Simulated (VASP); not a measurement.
# FeSi2 (P4/mmm) in VASP: further runs

The runs below take FeSi2 through single point, relaxation of cell and atoms, with LDA.

Everything below comes from runs of VASP 6.6.1. Logs are shortened: lines on timing, memory, paths and dates and some standing lists are left out, and cuts for length are marked.

### Step 1. The cell of the first run

It takes space group P4/mmm (No. 123, tetragonal). The conventional cell has a = 2.662 Å, b = 2.662 Å, c = 5.065 Å, α = 90.00°, β = 90.00°, γ = 90.00°. Fe (site symmetry 4/mmm) has 8 Si at 2.33 Å and 4 Fe at 2.66 Å within 3.1 Å. Within 3.1 Å of Si (site symmetry 4mm) lie 6 Si at 2.32 to 2.75 Å and 4 Fe at 2.33 Å.

### Step 2. Single point, LDA

INCAR reads:

```
SYSTEM = FeSi2
PREC = Accurate
ENCUT = 520
EDIFF = 1E-6
ISMEAR = -1
SIGMA = 0.15
LREAL = .FALSE.
LASPH = .TRUE.
NELM = 60
ALGO = Normal
ISIF = 2
LWAVE = .FALSE.
LCHARG = .FALSE.
NBANDS = 15
```

KPOINTS reads:

```
Automatic mesh
0
G
  16 16 8
  0 0 0
```

POSCAR reads:

```
FeSi2
1.0
    2.6620591415      0.0000000000      0.0000000000
    0.0000000000      2.6620591415      0.0000000000
    0.0000000000      0.0000000000      5.0654379231
Fe Si
1 2
Direct
    0.0000000000      0.0000000000      0.0000000000
    0.5000000000      0.5000000000      0.2710623481
    0.5000000000      0.5000000000      0.7289376519
```

Potentials or basis: VASP PAW LDA potentials, release 64 (Fe, Si).

Command:

```
cat potpaw_LDA.64/Fe/POTCAR potpaw_LDA.64/Si/POTCAR > POTCAR
mpirun -np 1 vasp_std > vasp.out
```

OUTCAR:

```text
SYSTEM = FeSi2
   PREC = Accurate
   ENCUT = 520
   EDIFF = 1E-6
   ISMEAR = -1
   LREAL = .FALSE.
   LASPH = .TRUE.
   NELM = 60
   ISIF = 2

 ion  position               nearest neighbor table
   1  0.000  0.000  0.000-   2 2.33   3 2.33   2 2.33   3 2.33   2 2.33   3 2.33   2 2.33   3 2.33

   2  0.500  0.500  0.271-   3 2.32   1 2.33   1 2.33   1 2.33   1 2.33   3 2.75
   3  0.500  0.500  0.729-   2 2.32   1 2.33   1 2.33   1 2.33   1 2.33   2 2.75

  LATTYP: Found a simple tetragonal cell.
 ALAT       =     2.6620591415
 C/A-ratio  =     1.9028269673

  Lattice vectors:

 A1 = (   2.6620591415,   0.0000000000,   0.0000000000)
 A2 = (   0.0000000000,   2.6620591415,   0.0000000000)
 A3 = (   0.0000000000,   0.0000000000,   5.0654379231)

Analysis of symmetry for initial positions (statically):
=====================================================================
 Subroutine PRICEL returns:
 Original cell was already a primitive cell.

 Routine SETGRP: Setting up the symmetry group for a
 simple tetragonal supercell.

 Subroutine GETGRP returns: Found 16 space group operations
 (whereof 16 operations were pure point group operations)
 out of a pool of 16 trial point group operations.

The static configuration has the point symmetry D_4h.

Analysis of symmetry for dynamics (positions and initial velocities):
=====================================================================
 Subroutine PRICEL returns:
 Original cell was already a primitive cell.

 Routine SETGRP: Setting up the symmetry group for a
 simple tetragonal supercell.

 Subroutine GETGRP returns: Found 16 space group operations
 (whereof 16 operations were pure point group operations)
 out of a pool of 16 trial point group operations.

The dynamic configuration has the point symmetry D_4h.

 Subroutine INISYM returns: Found 16 space group operations
 (whereof 16 operations are pure point group operations),
 and found     1 'primitive' translations

----------------------------------------------------------------------------------------

                                     Primitive cell

  volume of cell :      35.8965

  direct lattice vectors                    reciprocal lattice vectors
     2.662059141  0.000000000  0.000000000     0.375649055  0.000000000  0.000000000
[... 96 lines left out ...]
   POTIM  = 0.5000    time-step for ionic-motion
   TEBEG  =    0.0;   TEEND  =   0.0 temperature during run
   PSTRESS=    0.0 pullay stress
   NELECT =      16.0000    total number of electrons
   NUPDOWN=      -1.0000    fix difference up-down
   EMIN   =  10.00;   EMAX   =-10.00  energy-range for DOS
   EFERMI =   0.00;   METHOD = LEGACY
   ISMEAR =    -1;   SIGMA  =   0.15  broadening in eV -4-tet -1-fermi 0-gaus
   EFERMI_NEDOS =   21; number of points for ismear=-14 and -15
   IALGO  =     38    algorithm
   IMIX   =      4    mixing-type and parameters
     AMIX     =   0.40;   BMIX     =  1.00
     AMIX_MAG =   1.60;   BMIX_MAG =  1.00
  volume/ion in A,a.u.               =      11.97        80.75
  Fermi-wavevector in a.u.,A,eV,Ry     =   1.250539  2.363177 21.277453  1.563849
  Thomas-Fermi vector in A             =   2.384529
   LORBIT       =      0    0 simple, 1 ext, 2 COOP (PROOUT), +10 PAW based schemes
   GGA     = CA    functional components
   LHFCALC =     F    Hartree Fock is set to
   AEXX    =    0.0000 exact exchange contribution
   IVDW    =     0    specifies the selected vdW correction
   LEPSILON=     F    determine dielectric tensor
   LRPA    =     F    only Hartree local field effects (RPA)
 non-spin polarized calculation
  energy-cutoff  :      520.00
  volume of cell :       35.90
 maximum number of plane-waves:      1000
 NGX is ok and might be reduce to    20
   NGX =  9   NGY =  9   NGZ = 19

 number of electron      16.0000005 magnetization

 Free energy of the ion-electron system (eV)
  ---------------------------------------------------
  ext. energy  EPLUGINS =         0.00000000
  ---------------------------------------------------
  free energy    TOTEN  =       -22.90052036 eV

  energy without entropy =      -22.81912447  energy(sigma->0) =      -22.85982241

 E-fermi :  10.2513     XC(G=0): -12.2551

 val. band max:       10.2477456985   @ k =   0.3125   0.2500   0.0000
 cond. band min:      10.2570562096   @ k =   0.5000   0.3750   0.1250
 fundamental gap:      0.0093105111
 Fermi energy:        10.2513060256

 k-point     1 :       0.0000    0.0000    0.0000
  band No.  band energies     occupation
      1      -3.8013      2.00000
      2       1.1061      2.00000
      3       2.2201      2.00000
      4       6.5758      2.00000
      5       8.6156      1.99996
      6       8.7523      1.99991
      7       8.7523      1.99991
      8       9.6747      1.95807
      9      14.9559      0.00000
     10      14.9559      0.00000
     11      17.0348      0.00000
     12      17.5443      0.00000
     13      18.4581      0.00000
     14      18.5597      0.00000
[... 401 lines left out ...]
      2       2.5403      2.00000
      3       3.4850      2.00000
      4       5.7270      2.00000
      5       6.3360      2.00000
      6       7.3081      2.00000
      7       8.3192      1.99999
      8       9.5207      1.98478
      9      10.4128      0.50818
     10      11.9090      0.00003
     11      12.7624      0.00000
     12      15.7134      0.00000
     13      18.7216      0.00000
     14      19.3234      0.00000
     15      21.3133      0.00000

 [... further k-points ...]

------------------------ aborting loop because EDIFF is reached ----------------------------------------

  FORCE on cell =-STRESS in cart. coord.  units (eV):
  Direction    XX          YY          ZZ          XY          YZ          ZX
  --------------------------------------------------------------------------------------
  -------------------------------------------------------------------------------------
  Total        0.1334211      0.1334211      0.1282193      0.0000000      0.0000000     -0.0000000
  in kB        5.9550107      5.9550107      5.7228411      0.0000000      0.0000000     -0.0000000
  external PRESSURE =       5.8776208 kB  Pullay stress =       0.0000000 kB

 VOLUME and BASIS-vectors are now :
 -----------------------------------------------------------------------------
  energy-cutoff  :      520.00
  volume of cell :       35.90
      direct lattice vectors                 reciprocal lattice vectors
     2.662059141  0.000000000  0.000000000     0.375649055  0.000000000  0.000000000
     0.000000000  2.662059141  0.000000000     0.000000000  0.375649055  0.000000000
     0.000000000  0.000000000  5.065437923     0.000000000  0.000000000  0.197416298

 POSITION                                       TOTAL-FORCE (eV/Angst)
 -----------------------------------------------------------------------------------
      0.00000      0.00000      0.00000         0.000000      0.000000      0.000000
      1.33103      1.33103      1.37305         0.000000      0.000000      0.035423
      1.33103      1.33103      3.69239        -0.000000      0.000000     -0.035423
 -----------------------------------------------------------------------------------
    total drift:                                0.000000      0.000000      0.000000

  FREE ENERGIE OF THE ION-ELECTRON SYSTEM (eV)
  ---------------------------------------------------
  free  energy   TOTEN  =       -22.9005203618 eV

  energy  without entropy=      -22.8191244658  energy(sigma->0) =      -22.85982241
```

Run time: 37 s. Hardware: 1 thread of Intel Xeon 6975P-C (Granite Rapids), shared host; peak memory 0.23 GiB.

Results:

| Item | Value |
| --- | --- |
| Free energy | -22.9005 eV |
| Pressure | 0.6 GPa |
| Largest force | 0.035 eV/Å |
| Band gap on the k mesh | zero (bands 8 and 9 overlap by 0.33 eV) |

Forces in eV/Å, atoms in the order of the input:
```
Fe   0.000  0.000  0.000
Si   0.000  0.000  0.035
Si   0.000  0.000 -0.035
```

Caveat: the run has no spin polarisation. Spin polarisation is off, so any magnetic state and its effect on volume and gap are missing.

### Step 3. Relaxation of cell and atoms, LDA

INCAR reads:

```
ALGO     = Normal         # electronic algorithm
EDIFF    = 1E-7           # SCF threshold, eV
EDIFFG   = -0.001         # ionic threshold
ENCUT    = 600            # plane-wave cutoff, eV
IBRION   = 2              # ionic algorithm
ISIF     = 3              # what is computed and relaxed
ISMEAR   = -1             # smearing method
LASPH    = T              # aspherical terms in the spheres
LCHARG   = F              # write CHGCAR
LREAL    = F              # projectors in reciprocal space
LWAVE    = F              # write WAVECAR
NELM     = 100            # most SCF steps
NSW      = 80             # ionic steps
PREC     = Accurate       # precision mode
SIGMA    = 0.15           # smearing width, eV
```

KPOINTS reads:

```
k-points
0
Gamma
  16 16 8
```

POSCAR reads:

```
FeSi2
1.0
    2.6591956006      0.0000000000      0.0000000000
    0.0000000000      2.6591956006      0.0000000000
    0.0000000000      0.0000000000      5.0669515156
Fe Si
1 2
Direct
    0.0000000000      0.0000000000      0.0000000000
    0.5000000000      0.5000000000      0.2713853252
    0.5000000000      0.5000000000      0.7286146748
```

Potentials or basis: VASP PAW LDA potentials, release 64 (Fe, Si).

Command:

```
cat potpaw_LDA.64/Fe/POTCAR potpaw_LDA.64/Si/POTCAR > POTCAR
mpirun -np 1 vasp_std > vasp.out
```

It took 1.8 min on 1 thread of Intel Xeon 6975P-C (Granite Rapids), shared host; peak memory 0.25 GiB.

The run converged. Its results:

```
Free energy                           : -22.9009 eV
Relaxed volume                        : 12.00 Å³/atom
Relaxed cell                          : a = 2.664 Å, b = 2.664 Å, c = 5.069 Å, α = 90.00°, β = 90.00°, γ = 90.00°
Space group after relaxing (to 0.1 Å) : P4/mmm (No. 123)
Energy gained by relaxing             : 0.1 meV/atom
Ionic steps                           : 6
Pressure after relaxing               : 0.0 GPa
Band gap on the k mesh                : zero (bands 8 and 9 overlap by 0.33 eV)
```

The path:
| step | energy change (eV) | largest force (eV/Å) | pressure (GPa) | volume (Å³) |
| --- | --- | --- | --- | --- |
| 1 | 0.0000 | 0.0009 | 0.84 | 35.83 |
| 2 | 0.0002 | 0.0495 | -1.04 | 36.15 |
| 3 | -0.0004 | 0.0235 | -0.03 | 35.98 |
| 4 | -0.0004 | 0.0022 | -0.01 | 35.99 |
| 5 | -0.0004 | 0.0020 | 0.00 | 35.99 |
| 6 | -0.0004 | 0.0009 | -0.01 | 35.99 |

Final structure:
```
CELL_PARAMETERS angstrom
2.66439 0.00000 0.00000
0.00000 2.66439 0.00000
0.00000 0.00000 5.06923
ATOMIC_POSITIONS crystal
Fe 0.00000 0.00000 0.00000
Si 0.50000 0.50000 0.27120
Si 0.50000 0.50000 0.72880
```

Levels at points of the mesh, in eV from the Fermi level:
```tsv
k point	band 4	band 5	band 6	band 7	band 8	band 9	band 10	band 11	band 12
(0.00, 0.00, 0.00)	-3.66	-1.63	-1.49	-1.49	-0.57	4.69	4.69	6.77	7.29
(0.50, 0.00, 0.00)	-4.43	-3.74	-3.22	-2.07	-1.07	0.17	1.63	2.43	8.06
(0.50, 0.50, 0.00)	-4.42	-4.42	-3.21	-2.25	0.22	0.68	2.72	3.09	3.09
(0.00, 0.00, 0.50)	-3.64	-2.26	-1.54	-1.54	-0.57	2.69	5.87	5.87	6.47
(0.50, 0.00, 0.50)	-6.26	-3.16	-2.45	-2.06	-1.08	0.68	2.52	5.08	5.11
(0.50, 0.50, 0.50)	-4.46	-3.23	-3.23	-1.77	0.22	0.46	0.46	1.24	3.08
```

Caveat: the run has no spin polarisation.

### Step 4. Single point, LDA, collinear spin, ferromagnetic start

This run uses another cell than the first one, of 12.31 Å³/atom.

INCAR reads:

```
  PREC = Accurate
  ENCUT = 520
  EDIFF = 1E-6
  ISMEAR = 0
  SIGMA = 0.1
  LREAL = F
  LASPH = T
  NELM = 150
  ALGO = Normal
  ISIF = 2
  LWAVE = F
  LCHARG = F
  ISPIN = 2
  MAGMOM = 4 0 0
  LORBIT = 11
  LMAXMIX = 4
  GGA = CA
  NBANDS = 19
```

KPOINTS reads:

```
regular mesh
0
Gamma
  6 6 4
```

POSCAR reads:

```
FeSi2
1.0
    2.6840000000      0.0000000000      0.0000000000
    0.0000000000      2.6840000000      0.0000000000
    0.0000000000      0.0000000000      5.1280000000
Fe Si
1 2
Direct
    0.0000000000      0.0000000000      0.0000000000
    0.5000000000      0.5000000000      0.2700000000
    0.5000000000      0.5000000000      0.7300000000
```

Command:

```
cat potpaw_LDA.64/Fe/POTCAR potpaw_LDA.64/Si/POTCAR > POTCAR
mpirun -np 1 vasp_std > vasp.out
```

Run time: 26 s. Hardware: 1 thread of Intel Xeon Platinum 8488C (Sapphire Rapids), shared host; peak memory 0.15 GiB.

Results (log left out):

```yaml
Free_energy: -22.8489 eV
Pressure: -5.4 GPa
Largest_force: 0.170 eV/Å
Band_gap_on_the_k_mesh: zero (filled and empty bands overlap)
Net_moment: 0.01 μB per cell
Valence_electrons_inside_the_program's_atomic_spheres: Fe 7.89; Si 1.64
```

Forces in eV/Å, atoms in the order of the input:
```
Fe   0.000  0.000  0.000
Si   0.000  0.000  0.170
Si   0.000  0.000 -0.170
```

Stress tensor (GPa, compression positive):
```
-4.62  0.00  0.00
 0.00 -4.62  0.00
 0.00  0.00 -6.84
```

Levels at points of the mesh, in eV from the Fermi level:
Spin up:
```tsv
k point	band 4	band 5	band 6	band 7	band 8	band 9	band 10	band 11	band 12	band 13
(0.00, 0.00, 0.00)	-3.60	-1.63	-1.51	-1.51	-0.62	4.59	4.59	6.47	7.27	8.10
(0.50, 0.00, 0.00)	-4.35	-3.74	-3.15	-2.07	-1.09	0.12	1.45	2.37	8.03	8.57
(0.50, 0.50, 0.00)	-4.34	-4.34	-3.15	-2.20	0.14	0.41	2.67	3.11	3.11	3.50
(0.00, 0.00, 0.50)	-3.58	-2.26	-1.55	-1.55	-0.62	2.48	5.69	5.69	6.50	6.76
(0.50, 0.00, 0.50)	-6.11	-3.11	-2.44	-2.06	-1.10	0.58	2.35	4.90	5.03	7.89
(0.50, 0.50, 0.50)	-4.44	-3.23	-3.23	-1.77	0.14	0.48	0.48	1.32	2.82	3.95
```
Spin down:
```
           k point  band 6  band 7  band 8  band 9  band 10  band 11
(0.00, 0.00, 0.00)   -1.50   -1.50   -0.61    4.59     4.59     6.47
(0.50, 0.00, 0.00)   -3.15   -2.06   -1.08    0.13     1.45     2.37
(0.50, 0.50, 0.00)   -3.15   -2.20    0.15    0.41     2.67     3.11
(0.00, 0.00, 0.50)   -1.55   -1.55   -0.61    2.49     5.69     5.69
(0.50, 0.00, 0.50)   -2.43   -2.06   -1.10    0.59     2.35     4.91
(0.50, 0.50, 0.50)   -3.23   -1.77    0.15    0.48     0.48     1.32
```

Caveat: the k points lie up to 0.39 Å⁻¹ apart.

### Step 5. Single point, LDA (11.73 Å³/atom)

This run uses another cell than the first one, of 11.73 Å³/atom.

INCAR reads:

```
SYSTEM = FeSi2
PREC = Accurate ; ENCUT = 520
EDIFF = 1E-6 ; ISMEAR = -1
SIGMA = 0.15 ; LREAL = .FALSE.
LASPH = .TRUE. ; NELM = 60
ALGO = Normal ; ISIF = 2
LWAVE = .FALSE. ; LCHARG = .FALSE.
NBANDS = 15
```

KPOINTS reads:

```
Automatic mesh
0
G
  16 16 8
  0 0 0
```

POSCAR reads:

```
FeSi2
1.0
    2.6415878168      0.0000000000      0.0000000000
    0.0000000000      2.6415878168      0.0000000000
    0.0000000000      0.0000000000      5.0413676105
Fe Si
1 2
Direct
    0.0000000000      0.0000000000      0.0000000000
    0.5000000000      0.5000000000      0.2717544691
    0.5000000000      0.5000000000      0.7282455309
```

Command:

```
cat potpaw_LDA.64/Fe/POTCAR potpaw_LDA.64/Si/POTCAR > POTCAR
mpirun -np 1 vasp_std > vasp.out
```

It took 60 s on 1 thread of Intel Xeon Platinum 8488C (Sapphire Rapids), shared host; peak memory 0.22 GiB.

Results (log left out):

```
Free energy            : -22.8886 eV
Pressure               : 4.9 GPa
Largest force          : 0.039 eV/Å
Band gap on the k mesh : zero (bands 8 and 9 overlap by 0.38 eV)
```

Forces in eV/Å, atoms in the order of the input:
```
Fe   0.000  0.000  0.000
Si   0.000  0.000  0.039
Si   0.000  0.000 -0.039
```

Levels at points of the mesh, in eV from the Fermi level:
| k point | band 5 | band 6 | band 7 | band 8 | band 9 | band 10 | band 11 | band 12 |
| --- | --- | --- | --- | --- | --- | --- | --- | --- |
| (0.00, 0.00, 0.00) | -1.71 | -1.52 | -1.52 | -0.56 | 4.85 | 4.85 | 6.83 | 7.32 |
| (0.50, 0.00, 0.00) | -3.83 | -3.33 | -2.11 | -1.09 | 0.17 | 1.72 | 2.45 | 8.09 |
| (0.50, 0.50, 0.00) | -4.48 | -3.20 | -2.34 | 0.25 | 0.89 | 2.76 | 3.08 | 3.08 |
| (0.00, 0.00, 0.50) | -2.33 | -1.57 | -1.57 | -0.56 | 2.75 | 6.05 | 6.05 | 6.46 |
| (0.50, 0.00, 0.50) | -3.25 | -2.54 | -2.10 | -1.10 | 0.73 | 2.56 | 5.04 | 5.25 |
| (0.50, 0.50, 0.50) | -3.25 | -3.25 | -1.84 | 0.25 | 0.43 | 0.43 | 1.16 | 3.28 |

Caveat: the cell stands under pressure; the run has no spin polarisation. Spin polarisation is off, so any magnetic state and its effect on volume and gap are missing.

### Step 6. The runs side by side

| task | cell | cutoff (eV) | gap on the mesh (eV) | pressure (GPa) | largest force (eV/Å) |
| --- | --- | --- | --- | --- | --- |
| single point | a = 2.662, b = 2.662, c = 5.065 Å, 3 atoms | 520 | none | 0.6 | 0.04 |
| relaxation of cell and atoms | relaxed from a = 2.659, b = 2.659, c = 5.067 Å, 3 atoms | 600 | none | 0.0 | - |
| single point | a = 2.642, b = 2.642, c = 5.041 Å, 3 atoms | 520 | none | 4.9 | 0.04 |

Alike in all rows: level LDA; potentials or basis VASP PAW LDA potentials, release 64 (Fe, Si); no spin polarisation; k mesh 16 × 16 × 8; smearing fermi-dirac 0.15 eV.

Caveats: the run has no spin polarisation; the cell stands under pressure (at least some runs).

Absolute energies hang on the potentials; compare differences alone.
